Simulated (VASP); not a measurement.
The system is CuI.

```
CELL_PARAMETERS angstrom
3.81358 0.00000 0.00000
-1.90679 3.30266 0.00000
0.00000 0.00000 10.14501
ATOMIC_POSITIONS crystal
Cu 0.33333 0.66667 0.25000
Cu 0.66667 0.33333 0.75000
I 0.33333 0.66667 0.75000
I 0.66667 0.33333 0.25000
```

| Quantity | Value |
| --- | --- |
| Program | VASP 6.6.1 |
| Task | relaxation of cell and atoms |
| Functional | PBE |
| Potentials or basis | VASP PAW PBE potentials, release 64 (Cu, I) |
| Cutoff | 600 eV |
| k mesh | 6 × 6 × 2 |
| Occupations | gaussian, width 0.1 eV |
| Spin | no spin polarisation |

At the start: pressure 23.8 GPa; volume 31.94 Å³/atom.

Task: Where does the relaxation end?

Result: Over 5 steps the energy falls by 816.5 meV/atom and the volume is 42.08 Å³/atom (+31.7 %); space group P6_3/mmc (No. 194, to 0.1 Å) before and after.

The path:
```csv
step,energy change (eV),largest force (eV/Å),pressure (GPa),volume (Å³)
1,0.0000,0.0000,23.83,127.78
2,-1.5158,0.0000,-4.03,230.71
3,-3.2594,0.0000,-0.55,171.04
4,-3.2644,0.0000,-0.30,169.71
5,-3.2661,0.0000,-0.02,168.33
```

Final structure:
```cif
data_structure
_symmetry_space_group_name_H-M 'P 1'
_symmetry_Int_Tables_number 1
_cell_length_a 4.3779
_cell_length_b 4.3779
_cell_length_c 10.1416
_cell_angle_alpha 90.000
_cell_angle_beta 90.000
_cell_angle_gamma 120.000
_cell_volume 168.33
loop_
_atom_site_label
_atom_site_type_symbol
_atom_site_fract_x
_atom_site_fract_y
_atom_site_fract_z
_atom_site_occupancy
Cu1 Cu 0.33333 0.66667 0.25000 1
Cu2 Cu 0.66667 0.33333 0.75000 1
I1 I 0.33333 0.66667 0.75000 1
I2 I 0.66667 0.33333 0.25000 1
```

Caveat: the volume moved by over 15 % at a fixed basis, so the end points are rough.

The PBE cell relaxation behind this (4 atoms in its input) needed 8.2 min of wall time on one MPI rank of virtual AMD Turin. Launch command: `mpirun -np 1 vasp_std > vasp.out`. The host was shared with other jobs, which can slow a run.
